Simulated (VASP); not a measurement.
A run of VASP 6.6.1:

Contents of INCAR:

```
ALGO = Normal
DIPOL = 0.5 0.5 0.347
EDIFF = 1E-7
EDIFFG = -0.003
ENCUT = 450
GGA = PE
GGA_COMPAT = F
IBRION = 2
IDIPOL = 3
ISIF = 2
ISMEAR = 0
IVDW = 12
LASPH = T
LCHARG = F
LDIPOL = T
LREAL = F
LWAVE = F
NELM = 120
NELMDL = -8
NELMIN = 4
NSW = 40
PREC = Accurate
SIGMA = 0.05
```

Contents of KPOINTS:

```
k-points
0
Gamma
  6 6 1
```

The input POSCAR:

```
GaSb
1.0
    4.3491655207      0.0000000000      0.0000000000
   -2.1745827604      3.7664878262      0.0000000000
    0.0000000000      0.0000000000     18.9102906451
Ga Sb
2 2
Selective dynamics
Direct
    0.3333333333      0.6666666667      0.2874038914  F F T
    0.8888888889      1.0000000000      0.4613538298  F F T
    0.6666666667      0.3333333333      0.2379656709  F F F
    0.5555555556      1.3333333333      0.4019329869  F F T
```

Potentials or basis: VASP PAW PBE potentials, release 64 (Ga_d, Sb).

Command:

```console
$ cat potpaw_PBE.64/Ga_d/POTCAR potpaw_PBE.64/Sb/POTCAR > POTCAR
$ mpirun -np 1 vasp_std > vasp.out
```

Hardware: 1 thread of Intel(R) Xeon(R) Platinum 8488C (Sapphire Rapids), with other jobs on the host.

Q: How long does it take, and how much memory?

A: Run time: 15 min on 1 thread of Intel(R) Xeon(R) Platinum 8488C (Sapphire Rapids), on a shared host, peak memory 0.42 GiB. Counts: scf iterations 115, k points 20, ion steps 12.
